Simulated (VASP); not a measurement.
# AsAuSe2I (C2/m) in VASP: single point with r2SCAN

Aim: the single point of AsAuSe2I with r2SCAN.

Everything below comes from runs of VASP 6.6.1. Logs are shortened: lines on timing, memory, paths and dates and some standing lists are left out, and cuts for length are marked.

## (1) The cell of the first run

It takes space group C2/m (No. 12, monoclinic). The conventional cell has a = 13.253 Å, b = 3.955 Å, c = 10.781 Å, α = 90.00°, β = 95.58°, γ = 90.00°. I (site symmetry m) has 2 Au at 2.75 Å within 3.6 Å. Within 3.2 Å of As (site symmetry m) lie 5 Se at 2.40 to 2.91 Å. Se (site symmetry m) has 1 Au at 2.51 Å and 2 As at 2.63 Å within 3.3 Å. Within 3.2 Å of Se (site symmetry m) lie 3 As at 2.40 to 2.91 Å and 2 Au at 2.85 Å. Au (site symmetry 2/m) has 6 Se at 2.51 to 2.85 Å within 3.3 Å. Within 3.6 Å of Au (site symmetry 2/m) lie 4 I at 2.75 Å and 2 Se at 3.56 Å.

## (2) Single point, r2SCAN

The input, POSCAR:

```
AsAuSe2I
1.0
    0.0000000000      3.9549382975      0.0000000000
    6.6141948516     -1.9774691488      0.4042919800
   -0.3908680641      0.0000000000    -10.7742999739
I As Se Au
2 2 4 2
Direct
    0.3670143732      0.7340287463      0.9133515215
    0.6329856268      0.2659712537      0.0866484785
    0.2788579548      0.5577159096      0.3501967553
    0.7211420452      0.4422840904      0.6498032447
    0.1036434919      0.2072869839      0.7071539522
    0.8963565081      0.7927130161      0.2928460478
    0.3576542396      0.7153084792      0.5606312979
    0.6423457604      0.2846915208      0.4393687021
    0.0000000000      0.0000000000      0.5000000000
    0.0000000000      0.0000000000      0.0000000000
```

The input, INCAR.step1:

```
SYSTEM = AsAuSe2I
PREC = Accurate
ENCUT = 520
ISMEAR = 0
SIGMA = 0.0138
LREAL = .FALSE.
LASPH = .TRUE.
NELM = 100
NBANDS = 46
GGA = PE
ALGO = Normal
EDIFF = 1E-4
LWAVE = .TRUE.
LCHARG = .FALSE.
```

The input, INCAR.step2:

```
SYSTEM = AsAuSe2I
PREC = Accurate
ENCUT = 520
EDIFF = 1E-7
ISMEAR = 0
SIGMA = 0.0138
LREAL = .FALSE.
LASPH = .TRUE.
NELM = 100
ALGO = Normal
ISIF = 2
LWAVE = .FALSE.
LCHARG = .FALSE.
METAGGA = R2SCAN
LMIXTAU = .TRUE.
NBANDS = 46
ISTART = 1
```

The input, KPOINTS:

```
Automatic mesh
0
G
  5 5 2
  0 0 0
```

Potentials or basis: VASP PAW PBE potentials, release 64 (I, As, Se, Au).

Command:

```bash
cat potpaw_PBE.64/I/POTCAR potpaw_PBE.64/As/POTCAR potpaw_PBE.64/Se/POTCAR potpaw_PBE.64/Au/POTCAR > POTCAR
cp INCAR.step1 INCAR
mpirun -np 1 vasp_std > vasp.out
cp INCAR.step2 INCAR
mpirun -np 1 vasp_std > vasp.out
```

OUTCAR:

```text
SYSTEM = AsAuSe2I
   PREC = Accurate
   ENCUT = 520
   EDIFF = 1E-7
   ISMEAR = 0
   LREAL = .FALSE.
   LASPH = .TRUE.
   NELM = 100
   ISIF = 2
   METAGGA = R2SCAN
   ISTART = 1

 ion  position               nearest neighbor table
   1  0.367  0.734  0.913-  10 2.75  10 2.75
   2  0.633  0.266  0.087-  10 2.75  10 2.75
   3  0.279  0.558  0.350-   7 2.40   6 2.63   6 2.63
   4  0.721  0.442  0.650-   8 2.40   5 2.63   5 2.63
   5  0.104  0.207  0.707-   9 2.51   4 2.63   4 2.63
   6  0.896  0.793  0.293-   9 2.51   3 2.63   3 2.63
   7  0.358  0.715  0.561-   3 2.40   9 2.85   9 2.85
   8  0.642  0.285  0.439-   4 2.40   9 2.85   9 2.85
   9  0.000  0.000  0.500-   5 2.51   6 2.51   8 2.85   7 2.85   8 2.85   7 2.85
  10  0.000  0.000  0.000-   2 2.75   1 2.75   2 2.75   1 2.75

  LATTYP: Found a base centered monoclinic cell.
 ALAT       =    13.2530789691
 B/A-ratio  =     0.2984165647
 C/A-ratio  =     0.8135005901
 COS(beta)  =    -0.0971573477

  Lattice vectors:

 A1 = (   6.6141948516,   1.9774691487,   0.4042919800)
 A2 = (   6.6141948516,  -1.9774691488,   0.4042919800)
 A3 = (  -0.3908680641,   0.0000000000, -10.7742999739)

Analysis of symmetry for initial positions (statically):
=====================================================================
 Subroutine PRICEL returns:
 Original cell was already a primitive cell.

 Routine SETGRP: Setting up the symmetry group for a
 base centered monoclinic supercell.

 Subroutine GETGRP returns: Found  4 space group operations
 (whereof  4 operations were pure point group operations)
 out of a pool of  4 trial point group operations.

The static configuration has the point symmetry C_2h.

Analysis of symmetry for dynamics (positions and initial velocities):
=====================================================================
 Subroutine PRICEL returns:
 Original cell was already a primitive cell.

 Routine SETGRP: Setting up the symmetry group for a
 base centered monoclinic supercell.

 Subroutine GETGRP returns: Found  4 space group operations
 (whereof  4 operations were pure point group operations)
 out of a pool of  4 trial point group operations.

The dynamic configuration has the point symmetry C_2h.

 Subroutine INISYM returns: Found  4 space group operations
 (whereof  4 operations are pure point group operations),
 and found     1 'primitive' translations

----------------------------------------------------------------------------------------

                                     Primitive cell

  volume of cell :     281.2171

  direct lattice vectors                    reciprocal lattice vectors
     0.000000000  3.954938298  0.000000000     0.075762994  0.252848445 -0.002748516
     6.614194852 -1.977469149  0.404291980     0.151525987  0.000000000 -0.005497032
    -0.390868064  0.000000000-10.774299974     0.005685821  0.000000000 -0.093019724

  length of vectors
     3.954938298  6.915302580 10.781387562     0.263969547  0.151625665  0.093193334

  position of ions in fractional coordinates (direct lattice)
     0.367014373  0.734028746  0.913351521
     0.632985627  0.265971254  0.086648479
     0.278857955  0.557715910  0.350196755
     0.721142045  0.442284090  0.649803245
     0.103643492  0.207286984  0.707153952
     0.896356508  0.792713016  0.292846048
     0.357654240  0.715308479  0.560631298
     0.642345760  0.284691521  0.439368702
     0.000000000  1.000000000  0.500000000
     0.000000000  0.000000000  0.000000000

  ion indices of the primitive-cell ions
   primitive index   ion index
                 1           1
                 2           2
                 3           3
                 4           4
                 5           5
                 6           6
                 7           7
                 8           8
                 9           9
                10          10

----------------------------------------------------------------------------------------

 KPOINTS: Automatic mesh

Automatic generation of k-mesh.
 Grid dimensions read from file:
 generate k-points for:    5    5    2

 Generating k-lattice:

  Cartesian coordinates                     Fractional coordinates (reciprocal lattice)
     0.015152599  0.050569689 -0.000549703     0.200000000  0.000000000  0.000000000
     0.030305197  0.000000000 -0.001099406     0.000000000  0.200000000  0.000000000
     0.002842911  0.000000000 -0.046509862     0.000000000  0.000000000  0.500000000

  Length of vectors
     0.052793909  0.030325133  0.046596667

  Shift w.r.t. Gamma in fractional coordinates (k-lattice)
     0.000000000  0.000000000  0.000000000

 Subroutine IBZKPT returns following result:
 ===========================================

 Found     18 irreducible k-points:

 Following reciprocal coordinates:
            Coordinates               Weight
  0.000000  0.000000  0.000000      1.000000
  0.200000 -0.000000  0.000000      4.000000
  0.400000 -0.000000  0.000000      4.000000
  0.000000  0.200000  0.000000      2.000000
  0.200000  0.200000  0.000000      4.000000
  0.400000  0.200000  0.000000      4.000000
[... 10 lines left out ...]
  0.000000  0.400000  0.500000      2.000000
  0.200000  0.400000  0.500000      2.000000
   k-points           NKPTS =     18   k-points in BZ     NKDIM =     18   number of bands    NBANDS=     46
   number of dos      NEDOS =    301   number of ions     NIONS =     10
   total plane-waves  NPLWV = 129600
   dimension x,y,z NGX =    30 NGY =   54 NGZ =   80
   dimension x,y,z NGXF=    60 NGYF=  108 NGZF=  160
   ions per type =               2   2   4   2
   NGX,Y,Z   is equivalent  to a cutoff of  12.61, 12.98, 12.34 a.u.
   NGXF,Y,Z  is equivalent  to a cutoff of  25.22, 25.96, 24.67 a.u.
 SYSTEM =  AsAuSe2I
   PREC   = accura    normal or accurate (medium, high low for compatibility)
   ISTART =      1    job   : 0-new  1-cont  2-samecut
   ICHARG =      0    charge: 1-file 2-atom 10-const
   ISPIN  =      1    spin polarized calculation?
   LNONCOLLINEAR =      F non collinear calculations
   LSORBIT =      F    spin-orbit coupling
   LASPH  =      T    aspherical Exc in radial PAW
   ENCUT  =  520.0 eV  38.22 Ry    6.18 a.u.   7.35 12.86 20.05*2*pi/ulx,y,z
   NELM   =    100;   NELMIN=  2; NELMDL=  0     # of ELM steps
   EDIFF  = 0.1E-06   stopping-criterion for ELM
   LREAL  =      F    real-space projection
   EDIFFG = 0.1E-05   stopping-criterion for IOM
   NSW    =      0    number of steps for IOM
   IBRION =     -1    ionic relax: 0-MD 1-quasi-New 2-CG
   NFREE  =      0    steps in history (QN), initial steepest desc. (CG)
   ISIF   =      2    stress and relaxation
   ISYM   =      2    0-nonsym 1-usesym 2-fastsym
   POTIM  = 0.5000    time-step for ionic-motion
   TEBEG  =    0.0;   TEEND  =   0.0 temperature during run
   PSTRESS=    0.0 pullay stress
   NELECT =      70.0000    total number of electrons
   NUPDOWN=      -1.0000    fix difference up-down
   EMIN   =  10.00;   EMAX   =-10.00  energy-range for DOS
   EFERMI =   0.00;   METHOD = LEGACY
   ISMEAR =     0;   SIGMA  =   0.01  broadening in eV -4-tet -1-fermi 0-gaus
   EFERMI_NEDOS =   21; number of points for ismear=-14 and -15
   IALGO  =     38    algorithm
   IMIX   =      4    mixing-type and parameters
     AMIX     =   0.40;   BMIX     =  1.00
     AMIX_MAG =   1.60;   BMIX_MAG =  1.00
  volume/ion in A,a.u.               =      28.12       189.77
  Fermi-wavevector in a.u.,A,eV,Ry     =   1.029818  1.946073 14.429308  1.060524
  Thomas-Fermi vector in A             =   2.163884
   LORBIT       =      0    0 simple, 1 ext, 2 COOP (PROOUT), +10 PAW based schemes
   METAGGA = R2SCAN    functional components
   LHFCALC =     F    Hartree Fock is set to
   AEXX    =    0.0000 exact exchange contribution
   IVDW    =     0    specifies the selected vdW correction
   LEPSILON=     F    determine dielectric tensor
   LRPA    =     F    only Hartree local field effects (RPA)
 non-spin polarized calculation
 Gauss-broadening in eV      SIGMA  =   0.01
  energy-cutoff  :      520.00
  volume of cell :      281.22
 maximum number of plane-waves:      7594
 NGX is ok and might be reduce to    30

 number of electron      70.0000003 magnetization

 Free energy of the ion-electron system (eV)
  ---------------------------------------------------
  ext. energy  EPLUGINS =         0.00000000
  ---------------------------------------------------
  free energy    TOTEN  =      -237.32754691 eV

  energy without entropy =     -237.32686653  energy(sigma->0) =     -237.32720672

 E-fermi :   3.6039     XC(G=0):  -9.5530

 val. band max:        3.6036831336   @ k =   0.4000  -0.0000   0.5000
 cond. band min:       3.6328459733   @ k =   0.4000   0.2000   0.0000
 fundamental gap:      0.0291628397
 Fermi energy:         3.6039477467

 k-point     1 :       0.0000    0.0000    0.0000
  band No.  band energies     occupation
      1     -12.1169      2.00000
      2     -10.8982      2.00000
      3     -10.2277      2.00000
      4      -9.8928      2.00000
      5      -9.8241      2.00000
      6      -9.4745      2.00000
[... 38 lines left out ...]
     45       8.7193      0.00000
     46       9.2669      0.00000

 k-point     2 :       0.2000   -0.0000    0.0000
  band No.  band energies     occupation
      1     -11.8236      2.00000
      2     -10.6967      2.00000
      3     -10.0269      2.00000
      4      -9.8259      2.00000
      5      -9.8113      2.00000
      6      -9.4739      2.00000
[... 38 lines left out ...]
     45       8.5855      0.00000
     46       9.8310      0.00000

 k-point     3 :       0.4000   -0.0000    0.0000
  band No.  band energies     occupation
      1     -11.0590      2.00000
      2     -10.4115      2.00000
      3      -9.9550      2.00000
      4      -9.7571      2.00000
      5      -9.5914      2.00000
      6      -9.4805      2.00000
[... 724 lines left out ...]
     45       8.3499      0.00000
     46       9.3337      0.00000

 k-point    18 :       0.2000    0.4000    0.5000
  band No.  band energies     occupation
      1     -11.6700      2.00000
      2     -10.9329      2.00000
      3      -9.9207      2.00000
      4      -9.8591      2.00000
      5      -9.7709      2.00000
      6      -9.5658      2.00000
[... 38 lines left out ...]
     45       8.8910      0.00000
     46      10.0131      0.00000

------------------------ aborting loop because EDIFF is reached ----------------------------------------

  FORCE on cell =-STRESS in cart. coord.  units (eV):
  Direction    XX          YY          ZZ          XY          YZ          ZX
  --------------------------------------------------------------------------------------
  -------------------------------------------------------------------------------------
  Total       -0.0874573     -0.1102318      0.0086979      0.0000000     -0.0000000      0.0189689
  in kB       -0.4982704     -0.6280236      0.0495548      0.0000000     -0.0000000      0.1080717
  external PRESSURE =      -0.3589131 kB  Pullay stress =       0.0000000 kB

 VOLUME and BASIS-vectors are now :
 -----------------------------------------------------------------------------
  energy-cutoff  :      520.00
  volume of cell :      281.22
      direct lattice vectors                 reciprocal lattice vectors
     0.000000000  3.954938298  0.000000000     0.075762994  0.252848445 -0.002748516
     6.614194852 -1.977469149  0.404291980     0.151525987  0.000000000 -0.005497032
    -0.390868064  0.000000000-10.774299974     0.005685821  0.000000000 -0.093019724

 POSITION                                       TOTAL-FORCE (eV/Angst)
 -----------------------------------------------------------------------------------
      4.49801      0.00000     -9.54396         0.014670     -0.000000     -0.005417
      1.72532      1.97747     -0.82605        -0.014670      0.000000      0.005417
      3.55196     -0.00000     -3.54764        -0.014648      0.000000      0.007689
      2.67137      1.97747     -6.82236         0.014648     -0.000000     -0.007689
      1.09463     -0.00000     -7.53528        -0.002835      0.000000     -0.001555
      5.12869      1.97747     -2.83472         0.002835     -0.000000      0.001555
      4.51206     -0.00000     -5.75122        -0.005237      0.000000     -0.015988
      1.71127      1.97747     -4.61879         0.005237     -0.000000      0.015988
     -0.19543      0.00000     -5.38715        -0.000000      0.000000      0.000000
      0.00000      0.00000      0.00000        -0.000000     -0.000000      0.000000
 -----------------------------------------------------------------------------------
    total drift:                               -0.000000     -0.000000     -0.000000

  FREE ENERGIE OF THE ION-ELECTRON SYSTEM (eV)
  ---------------------------------------------------
  free  energy   TOTEN  =      -237.3275469131 eV

  energy  without entropy=     -237.3268665262  energy(sigma->0) =     -237.32720672
```

Run time: 18 min. Hardware: 1 thread of AMD EPYC 7R32 (Zen 2), shared host; peak memory 0.5 GiB.

What came out:

```yaml
Free_energy: -237.3275 eV
Pressure: 0.0 GPa
Largest_force: 0.017 eV/Å
Band_gap_on_the_k_mesh: zero (bands 35 and 36 overlap by 0.54 eV)
```

Forces on the atoms (eV/Å):
```
I    0.015  0.000 -0.005
I   -0.015  0.000  0.005
As  -0.015  0.000  0.008
As   0.015  0.000 -0.008
Se  -0.003  0.000 -0.002
Se   0.003  0.000  0.002
Se  -0.005  0.000 -0.016
Se   0.005  0.000  0.016
Au   0.000  0.000  0.000
Au   0.000  0.000  0.000
```

Levels at points of the mesh, in eV from the Fermi level:
| k point | band 32 | band 33 | band 34 | band 35 | band 36 | band 37 | band 38 | band 39 |
| --- | --- | --- | --- | --- | --- | --- | --- | --- |
| (0.00, 0.00, 0.00) | -1.54 | -1.05 | -0.93 | -0.57 | 0.27 | 0.93 | 1.62 | 1.97 |
| (0.00, 0.00, 0.50) | -1.53 | -1.04 | -0.92 | -0.60 | 0.28 | 0.89 | 1.77 | 1.82 |

Caveat: the PAW data sets were made with another functional, which shifts forces and pressure a little; spin-orbit coupling is left out, which moves the levels of the heavy elements.

The gap in the log of VASP goes by the Fermi energy; the results here count the filled bands.